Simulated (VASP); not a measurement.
A run of VASP 6.6.1:

Contents of POSCAR:

```
Si64O
1.0
   10.8620000000      0.0000000000      0.0000000000
    0.0000000000     10.8620000000      0.0000000000
    0.0000000000      0.0000000000     10.8620000000
Si O
64 1
Direct
   -0.0002908789      0.0003608853      0.0003608853
    0.0026685998      0.0033133757      0.4992832711
    0.0026685998      0.4992832711      0.0033133757
   -0.0009910912      0.5006204781      0.5006204781
    0.5000785776     -0.0017254938     -0.0017254938
    0.4994953817      0.0003813426      0.4999915190
    0.4994953817      0.4999915190      0.0003813426
    0.4815546157      0.4771452258      0.4771452258
   -0.0018845711      0.2497480013      0.2497480013
   -0.0016304394      0.2512642513      0.7481686735
   -0.0016304394      0.7481686735      0.2512642513
    0.0027962725      0.7521306175      0.7521306175
    0.4959635914      0.2399973939      0.2399973939
    0.5004709640      0.2518891146      0.7486635146
    0.5004709640      0.7486635146      0.2518891146
    0.5000359515      0.7534853071      0.7534853071
    0.2484910086     -0.0023785641      0.2490191933
    0.2510100595      0.0007304662      0.7493330366
    0.2464396564      0.4977557672      0.2470023629
    0.2495145294      0.5001192206      0.7491466325
    0.7493763649      0.0000093701      0.2512809759
    0.7506202628      0.0025339588      0.7510466833
    0.7465450547      0.4992578147      0.2519503130
    0.7598517887      0.5042517066      0.7616761607
    0.2484910086      0.2490191933     -0.0023785641
    0.2464396564      0.2470023629      0.4977557672
    0.2510100595      0.7493330366      0.0007304662
    0.2495145294      0.7491466325      0.5001192206
    0.7493763649      0.2512809759      0.0000093701
    0.7465450547      0.2519503130      0.4992578147
    0.7506202628      0.7510466833      0.0025339588
    0.7598517887      0.7616761607      0.5042517066
    0.1244214294      0.1250647697      0.1250647697
    0.1248400169      0.1255038843      0.6251887159
    0.1248400169      0.6251887159      0.1255038843
    0.1242826487      0.6254650632      0.6254650632
    0.6259956091      0.1204589745      0.1204589745
    0.6245391291      0.1254491775      0.6248429198
    0.6245391291      0.6248429198      0.1254491775
    0.6493603032      0.6450454359      0.6450454359
    0.1224694842      0.3746715168      0.3746715168
    0.1239590064      0.3752862811      0.8738453611
    0.1239590064      0.8738453611      0.3752862811
    0.1275203385      0.8765666250      0.8765666250
    0.6192736568      0.3617794705      0.3617794705
    0.6253918760      0.3773702762      0.8747965792
    0.6253918760      0.8747965792      0.3773702762
    0.6267719155      0.8760926090      0.8760926090
    0.3730172277      0.1223334917      0.3734941535
    0.3764335056      0.1255772201      0.8739775194
    0.3683980394      0.6235868673      0.3698631254
    0.3753330440      0.6244446982      0.8746620313
    0.8736329253      0.1263116755      0.3763906423
    0.8753555291      0.1270544668      0.8758038385
    0.8721125085      0.6252457946      0.3779077462
    0.8824882418      0.6283693751      0.8830180595
    0.3730172277      0.3734941535      0.1223334917
    0.3683980394      0.3698631254      0.6235868673
    0.3764335056      0.8739775194      0.1255772201
    0.3753330440      0.8746620313      0.6244446982
    0.8736329253      0.3763906423      0.1263116755
    0.8721125085      0.3779077462      0.6252457946
    0.8753555291      0.8758038385      0.1270544668
    0.8824882418      0.8830180595      0.6283693751
    0.5909845856      0.5483035589      0.5483035589
```

File INCAR.step1:

```
SYSTEM = Si64O
PREC     = Accurate       ! precision mode
ENCUT    = 520            ! plane-wave cutoff, eV
ISMEAR   = 0              ! smearing method
SIGMA    = 0.01           ! smearing width, eV
LREAL    = Auto         
LASPH    = .TRUE.         ! aspherical terms in the spheres
NELM     = 100            ! most SCF steps
NBANDS   = 169            ! bands
GGA      = PE             ! functional
ALGO     = Normal         ! electronic algorithm
EDIFF    = 1E-4           ! SCF threshold, eV
LWAVE    = .TRUE.         ! write WAVECAR
LCHARG   = .FALSE.        ! write CHGCAR
LUSENCCL = .FALSE.
```

The input INCAR.step2:

```
SYSTEM = Si64O
PREC     = Accurate       ! precision mode
ENCUT    = 520            ! plane-wave cutoff, eV
EDIFF    = 1E-7           ! SCF threshold, eV
ISMEAR   = 0              ! smearing method
SIGMA    = 0.01           ! smearing width, eV
LREAL    = Auto         
LASPH    = .TRUE.         ! aspherical terms in the spheres
NELM     = 100            ! most SCF steps
ALGO     = Normal         ! electronic algorithm
ISIF     = 2              ! what is computed and relaxed
LWAVE    = .FALSE.        ! write WAVECAR
LCHARG   = .FALSE.        ! write CHGCAR
METAGGA  = R2SCAN         ! meta-GGA
LMIXTAU  = .TRUE.       
NBANDS   = 169            ! bands
ISTART   = 1            
LUSENCCL = .FALSE.
```

Contents of KPOINTS:

```
Automatic mesh
0
Gamma
  2 2 2
  0.5 0.5 0.5
```

Potentials or basis: VASP PAW PBE potentials, release 64 (Si, O).

The run is started by

```console
$ cat potpaw_PBE.64/Si/POTCAR potpaw_PBE.64/O/POTCAR > POTCAR
$ cp INCAR.step1 INCAR
$ mpirun -np 1 vasp_std > vasp.out
$ cp INCAR.step2 INCAR
$ mpirun -np 1 vasp_std > vasp.out
```

Hardware: 1 × NVIDIA H100 80GB with 1 thread of Intel Xeon 8481C, on a shared host.

How long does it take, and how much memory?

It took 3.3 min on 1 × NVIDIA H100 80GB with 1 thread of Intel Xeon 8481C, with other jobs on the host, peak memory 2 GiB. Counts: k points 3.
